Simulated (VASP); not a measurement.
# Hf (Pm-3m) in VASP: single point with LDA

Aim: the single point of Hf with LDA.

All numbers are computed with VASP 6.6.1; they aren't measurements. Logs are shortened: lines on timing, memory, paths and dates and some standing lists are left out, and cuts for length are marked.

### 1 The cell of the first run

The structure is cubic, space group Pm-3m (No. 221). Conventional cell: a = 4.412 Å, b = 4.412 Å, c = 4.412 Å, α = 90.00°, β = 90.00°, γ = 90.00°. Within 4.1 Å of Hf (site symmetry 4/mmm) lie 8 Hf at 3.12 Å.

### 2 Single point, LDA

INCAR reads:

```
ALGO = Normal
EDIFF = 1E-6
ENCUT = 500
GGA_COMPAT = F
ISIF = 2
ISMEAR = -1
LASPH = T
LCHARG = T
LELF = T
LREAL = F
LVHAR = T
LWAVE = F
NBANDS = 22
NELM = 120
PREC = Accurate
SIGMA = 0.1
```

KPOINTS reads:

```
k-points
0
Gamma
  5 5 5
```

POSCAR reads:

```
Hf
1.0
    4.4122130000      0.0000000000      0.0000000000
    0.0000000000      4.4122130000      0.0000000000
    0.0000000000      0.0000000000      4.4122130000
Hf
3
Direct
    0.0000000000      0.5000000000      0.5000000000
    0.5000000000      0.0000000000      0.5000000000
    0.5000000000      0.5000000000      0.0000000000
```

Potentials or basis: VASP PAW LDA potentials, release 64 (Hf_pv).

Started as:

```console
cat potpaw_LDA.64/Hf_pv/POTCAR > POTCAR
mpirun -np 1 vasp_std > vasp.out
```

OUTCAR:

```text
EDIFF = 1E-6
   ENCUT = 500
   ISIF = 2
   ISMEAR = -1
   LASPH = T
   LREAL = F
   NELM = 120
   PREC = Accurate

 ion  position               nearest neighbor table
   1  0.000  0.500  0.500-   2 3.12   3 3.12   3 3.12   2 3.12   2 3.12   3 3.12   3 3.12   2 3.12

   2  0.500  0.000  0.500-   1 3.12   3 3.12   3 3.12   1 3.12   3 3.12   3 3.12   1 3.12   1 3.12

   3  0.500  0.500  0.000-   1 3.12   2 3.12   1 3.12   2 3.12   2 3.12   2 3.12   1 3.12   1 3.12

  LATTYP: Found a simple cubic cell.
 ALAT       =     4.4122130000

  Lattice vectors:

 A1 = (   4.4122130000,   0.0000000000,   0.0000000000)
 A2 = (   0.0000000000,   4.4122130000,   0.0000000000)
 A3 = (   0.0000000000,   0.0000000000,   4.4122130000)

Analysis of symmetry for initial positions (statically):
=====================================================================
 Subroutine PRICEL returns:
 Original cell was already a primitive cell.

 Routine SETGRP: Setting up the symmetry group for a
 simple cubic supercell.

 Subroutine GETGRP returns: Found 48 space group operations
 (whereof 48 operations were pure point group operations)
 out of a pool of 48 trial point group operations.

The static configuration has the point symmetry O_h .

Analysis of symmetry for dynamics (positions and initial velocities):
=====================================================================
 Subroutine PRICEL returns:
 Original cell was already a primitive cell.

 Routine SETGRP: Setting up the symmetry group for a
 simple cubic supercell.

 Subroutine GETGRP returns: Found 48 space group operations
 (whereof 48 operations were pure point group operations)
 out of a pool of 48 trial point group operations.

The dynamic configuration has the point symmetry O_h .

 Subroutine INISYM returns: Found 48 space group operations
 (whereof 48 operations are pure point group operations),
 and found     1 'primitive' translations

----------------------------------------------------------------------------------------

                                     Primitive cell

  volume of cell :      85.8953

  direct lattice vectors                    reciprocal lattice vectors
     4.412213000  0.000000000  0.000000000     0.226643637  0.000000000  0.000000000
     0.000000000  4.412213000  0.000000000     0.000000000  0.226643637  0.000000000
     0.000000000  0.000000000  4.412213000     0.000000000  0.000000000  0.226643637

  length of vectors
     4.412213000  4.412213000  4.412213000     0.226643637  0.226643637  0.226643637

  position of ions in fractional coordinates (direct lattice)
     0.000000000  0.500000000  0.500000000
     0.500000000  0.000000000  0.500000000
     0.500000000  0.500000000  0.000000000

  ion indices of the primitive-cell ions
   primitive index   ion index
                 1           1
                 2           2
                 3           3

----------------------------------------------------------------------------------------

 KPOINTS: k-points

Automatic generation of k-mesh.
 Grid dimensions read from file:
 generate k-points for:    5    5    5

 Generating k-lattice:

  Cartesian coordinates                     Fractional coordinates (reciprocal lattice)
     0.045328727  0.000000000  0.000000000     0.200000000  0.000000000  0.000000000
     0.000000000  0.045328727  0.000000000     0.000000000  0.200000000  0.000000000
     0.000000000  0.000000000  0.045328727     0.000000000  0.000000000  0.200000000

  Length of vectors
     0.045328727  0.045328727  0.045328727

  Shift w.r.t. Gamma in fractional coordinates (k-lattice)
     0.000000000  0.000000000  0.000000000

 Subroutine IBZKPT returns following result:
 ===========================================

 Found     10 irreducible k-points:

 Following reciprocal coordinates:
            Coordinates               Weight
  0.000000  0.000000  0.000000      1.000000
  0.200000  0.000000  0.000000      6.000000
  0.400000  0.000000  0.000000      6.000000
  0.200000  0.200000  0.000000     12.000000
  0.400000  0.200000  0.000000     24.000000
  0.400000  0.400000  0.000000     12.000000
  0.200000  0.200000  0.200000      8.000000
  0.400000  0.200000  0.200000     24.000000
  0.400000  0.400000  0.200000     24.000000
  0.400000  0.400000  0.400000      8.000000
   k-points           NKPTS =     10   k-points in BZ     NKDIM =     10   number of bands    NBANDS=     22
   number of dos      NEDOS =    301   number of ions     NIONS =      3
   total plane-waves  NPLWV =  32768
   dimension x,y,z NGX =    32 NGY =   32 NGZ =   32
   dimension x,y,z NGXF=    64 NGYF=   64 NGZF=   64
   ions per type =               3
   NGX,Y,Z   is equivalent  to a cutoff of  12.06, 12.06, 12.06 a.u.
   NGXF,Y,Z  is equivalent  to a cutoff of  24.11, 24.11, 24.11 a.u.
 SYSTEM =  unknown system
   PREC   = accura    normal or accurate (medium, high low for compatibility)
   ISTART =      0    job   : 0-new  1-cont  2-samecut
   ICHARG =      2    charge: 1-file 2-atom 10-const
   ISPIN  =      1    spin polarized calculation?
   LNONCOLLINEAR =      F non collinear calculations
   LSORBIT =      F    spin-orbit coupling
   LASPH  =      T    aspherical Exc in radial PAW
   ENCUT  =  500.0 eV  36.75 Ry    6.06 a.u.   8.04  8.04  8.04*2*pi/ulx,y,z
   NELM   =    120;   NELMIN=  2; NELMDL= -5     # of ELM steps
   EDIFF  = 0.1E-05   stopping-criterion for ELM
   LREAL  =      F    real-space projection
   EDIFFG = 0.1E-04   stopping-criterion for IOM
   NSW    =      0    number of steps for IOM
   IBRION =     -1    ionic relax: 0-MD 1-quasi-New 2-CG
   NFREE  =      0    steps in history (QN), initial steepest desc. (CG)
   ISIF   =      2    stress and relaxation
   ISYM   =      2    0-nonsym 1-usesym 2-fastsym
   POTIM  = 0.5000    time-step for ionic-motion
   TEBEG  =    0.0;   TEEND  =   0.0 temperature during run
   PSTRESS=    0.0 pullay stress
   NELECT =      30.0000    total number of electrons
   NUPDOWN=      -1.0000    fix difference up-down
   EMIN   =  10.00;   EMAX   =-10.00  energy-range for DOS
   EFERMI =   0.00;   METHOD = LEGACY
   ISMEAR =    -1;   SIGMA  =   0.10  broadening in eV -4-tet -1-fermi 0-gaus
   EFERMI_NEDOS =   21; number of points for ismear=-14 and -15
   IALGO  =     38    algorithm
   IMIX   =      4    mixing-type and parameters
     AMIX     =   0.40;   BMIX     =  1.00
     AMIX_MAG =   1.60;   BMIX_MAG =  1.00
  volume/ion in A,a.u.               =      28.63       193.22
  Fermi-wavevector in a.u.,A,eV,Ry     =   1.152901  2.178667 18.084610  1.329181
  Thomas-Fermi vector in A             =   2.289549
   LORBIT       =      0    0 simple, 1 ext, 2 COOP (PROOUT), +10 PAW based schemes
   GGA     = CA    functional components
   LHFCALC =     F    Hartree Fock is set to
   AEXX    =    0.0000 exact exchange contribution
   IVDW    =     0    specifies the selected vdW correction
   LEPSILON=     F    determine dielectric tensor
   LRPA    =     F    only Hartree local field effects (RPA)
 non-spin polarized calculation
  energy-cutoff  :      500.00
  volume of cell :       85.90
 maximum number of plane-waves:      2203
   NGX = 17   NGY = 17   NGZ = 17

 number of electron      29.9999999 magnetization

 Free energy of the ion-electron system (eV)
  ---------------------------------------------------
  ext. energy  EPLUGINS =         0.00000000
  ---------------------------------------------------
  free energy    TOTEN  =       -29.01785548 eV

  energy without entropy =      -28.87444362  energy(sigma->0) =      -28.94614955

 E-fermi :   2.7833     XC(G=0): -10.2024

 val. band max:        2.7618658664   @ k =   0.4000   0.2000   0.0000
 cond. band min:       2.9490185243   @ k =   0.4000   0.4000   0.0000
 fundamental gap:      0.1871526579
 Fermi energy:         2.7832680725

 k-point     1 :       0.0000    0.0000    0.0000
  band No.  band energies     occupation
      1     -27.9554      2.00000
      2     -27.9554      2.00000
      3     -27.9554      2.00000
      4     -27.6405      2.00000
      5     -27.6405      2.00000
      6     -27.6405      2.00000
[... 14 lines left out ...]
     21       6.2939      0.00000
     22       6.2939      0.00000

 k-point     2 :       0.2000    0.0000    0.0000
  band No.  band energies     occupation
      1     -27.9236      2.00000
      2     -27.9236      2.00000
      3     -27.9075      2.00000
      4     -27.6516      2.00000
      5     -27.6516      2.00000
      6     -27.6443      2.00000
[... 14 lines left out ...]
     21       6.5657      0.00000
     22       6.5658      0.00000

 k-point     3 :       0.4000    0.0000    0.0000
  band No.  band energies     occupation
      1     -27.8557      2.00000
      2     -27.8557      2.00000
      3     -27.7919      2.00000
      4     -27.6843      2.00000
      5     -27.6843      2.00000
      6     -27.6504      2.00000
[... 14 lines left out ...]
     21       5.3052      0.00000
     22       6.1364      0.00000

 k-point     4 :       0.2000    0.2000    0.0000
  band No.  band energies     occupation
      1     -27.9404      2.00000
      2     -27.8911      2.00000
      3     -27.8339      2.00000
      4     -27.7066      2.00000
      5     -27.6589      2.00000
      6     -27.5967      2.00000
[... 14 lines left out ...]
     21       6.2980      0.00000
     22       6.7627      0.00000

 k-point     5 :       0.4000    0.2000    0.0000
  band No.  band energies     occupation
      1     -27.8929      2.00000
      2     -27.8204      2.00000
      3     -27.8023      2.00000
      4     -27.7244      2.00000
      5     -27.6845      2.00000
      6     -27.5805      2.00000
[... 14 lines left out ...]
     21       5.3329      0.00000
     22       6.1419      0.00000

 k-point     6 :       0.4000    0.4000    0.0000
  band No.  band energies     occupation
      1     -27.9435      2.00000
      2     -27.8154      2.00000
      3     -27.7403      2.00000
      4     -27.7154      2.00000
      5     -27.6883      2.00000
      6     -27.6664      2.00000
[... 14 lines left out ...]
     21       5.5301      0.00000
     22       5.6258      0.00000

 k-point     7 :       0.2000    0.2000    0.2000
  band No.  band energies     occupation
      1     -27.9711      2.00000
      2     -27.8342      2.00000
      3     -27.8342      2.00000
      4     -27.6741      2.00000
      5     -27.6741      2.00000
      6     -27.5702      2.00000
[... 14 lines left out ...]
     21       6.2459      0.00000
     22       6.5683      0.00000

 k-point     8 :       0.4000    0.2000    0.2000
  band No.  band energies     occupation
      1     -27.9398      2.00000
      2     -27.8446      2.00000
      3     -27.8370      2.00000
      4     -27.6903      2.00000
      5     -27.6855      2.00000
      6     -27.5799      2.00000
[... 14 lines left out ...]
     21       5.7171      0.00000
     22       5.8300      0.00000

 k-point     9 :       0.4000    0.4000    0.2000
  band No.  band energies     occupation
      1     -27.9580      2.00000
      2     -27.9198      2.00000
      3     -27.8465      2.00000
      4     -27.8131      2.00000
      5     -27.5786      2.00000
      6     -27.5550      2.00000
[... 14 lines left out ...]
     21       5.7607      0.00000
     22       5.8238      0.00000

 k-point    10 :       0.4000    0.4000    0.4000
  band No.  band energies     occupation
      1     -28.0275      2.00000
      2     -27.9350      2.00000
      3     -27.9350      2.00000
      4     -27.9332      2.00000
      5     -27.4659      2.00000
      6     -27.4659      2.00000
[... 14 lines left out ...]
     21       5.8230      0.00000
     22       5.8230      0.00000

------------------------ aborting loop because EDIFF is reached ----------------------------------------

  FORCE on cell =-STRESS in cart. coord.  units (eV):
  Direction    XX          YY          ZZ          XY          YZ          ZX
  --------------------------------------------------------------------------------------
  -------------------------------------------------------------------------------------
  Total       -6.2076070     -6.2076070     -6.2076070      0.0000000      0.0000000      0.0000000
  in kB     -115.7884896   -115.7884896   -115.7884896      0.0000000      0.0000000      0.0000000
  external PRESSURE =    -115.7884896 kB  Pullay stress =       0.0000000 kB

 VOLUME and BASIS-vectors are now :
 -----------------------------------------------------------------------------
  energy-cutoff  :      500.00
  volume of cell :       85.90
      direct lattice vectors                 reciprocal lattice vectors
     4.412213000  0.000000000  0.000000000     0.226643637  0.000000000  0.000000000
     0.000000000  4.412213000  0.000000000     0.000000000  0.226643637  0.000000000
     0.000000000  0.000000000  4.412213000     0.000000000  0.000000000  0.226643637

 POSITION                                       TOTAL-FORCE (eV/Angst)
 -----------------------------------------------------------------------------------
      0.00000      2.20611      2.20611         0.000000      0.000000      0.000000
      2.20611      0.00000      2.20611         0.000000      0.000000      0.000000
      2.20611      2.20611      0.00000         0.000000      0.000000      0.000000
 -----------------------------------------------------------------------------------
    total drift:                                0.000000     -0.000000     -0.000000

  FREE ENERGIE OF THE ION-ELECTRON SYSTEM (eV)
  ---------------------------------------------------
  free  energy   TOTEN  =       -29.0178554843 eV

  energy  without entropy=      -28.8744436192  energy(sigma->0) =      -28.94614955
```

Wall time 7.1 s (1 thread of Intel Xeon Platinum 8559C (Emerald Rapids), shared host); peak memory 0.15 GiB.

Results:

| Quantity | Value |
| --- | --- |
| Free energy | -29.0179 eV |
| Pressure | -11.6 GPa |
| Band gap on the k mesh | zero (band 15 reaches 3.61 eV, above the bottom of band 16 at 1.61 eV) |

Caveat: spin-orbit coupling is left out, which moves the levels of the heavy elements.
